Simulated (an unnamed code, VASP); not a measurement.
Two plane-wave programs on Sr

INCAR

```
SYSTEM = Sr
PREC = Accurate ; ENCUT = 520
EDIFF = 1E-7 ; ISMEAR = -1
SIGMA = 0.1 ; LREAL = .False.
LASPH = .True. ; NELM = 80
ALGO = Normal ; ISIF = 2
LWAVE = .False. ; LCHARG = .False.
GGA = PE ; NBANDS = 17
```

KPOINTS

```
regular mesh
0
Gamma
  10 10 5
  0 0 0
```

POSCAR

```
Sr
1.0
    4.3825437434      0.0000000000      0.0000000000
   -2.1912718717      3.7953942150      0.0000000000
    0.0000000000      0.0000000000      7.1813739266
Sr
2
Direct
    0.3333333333      0.6666666667      0.2500000000
    0.6666666667      0.3333333333      0.7500000000
```

Input for the unnamed code:

```yaml
crystal:
  lattice:
    - [4.3825437434, 0.0, 0.0]
    - [-2.1912718717, 3.795394215, 0.0]
    - [0.0, 0.0, 7.1813739266]
  atoms:
    - { symbol: Sr, position: [0.3333333333, 0.6666666667, 0.25] }
    - { symbol: Sr, position: [0.6666666667, 0.3333333333, 0.75] }
hamiltonian:
  xc: pbe
  pseudopotentials:
    kind: paw
    paw:
      Sr: "pseudopotentials/Sr.paw"
basis:
  ecutwfc: 420
  fft_grid_basis: typed
kpoints:
  mp_grid: { grid: [10, 10, 5], shift: [0, 0, 0] }
magnetization:
  spin_polarized: false
scf:
  occupations: { method: fermi_dirac, width: 0.1 }
  lower_state_search: "off"
output:
  stress: true
  write_density: true
  write_potential: true
  elf: true
  volumetric_format: npy
```

Alike in both runs: task single point; functional PBE; k mesh 10 × 10 × 5; occupations fermi-dirac, width 0.1 eV; no spin polarisation.

```csv
,VASP,unnamed code
version,VASP 6.6.1,unnamed code
potentials or method,"VASP PAW PBE potentials, release 64 (Sr_sv)","plane waves (420 eV) with PAW, scalar-relativistic"
plane-wave cutoff (eV),520,420
valence electrons in the cell,20,20
```

```tsv
	VASP	unnamed code	unnamed code less VASP
pressure (GPa)	-0.8	-0.8	0.00
```

The functional is the same, so the differences come from potentials, cutoffs and numerics.

Time and hardware:

- unnamed code: 9.5 s of wall time on 1 thread of an Intel Xeon Platinum 8259CL (Skylake/Cascade Lake), started by `dft run input.yaml --threads 1 --pin off --max-ram 3584MiB --backend cpu --events-out ev --progress --plain --runs-dir out`.

Each time is that of a single run on a shared host, so it is rough. A run may also have computed things that aren't shown. The unnamed code was a development build.
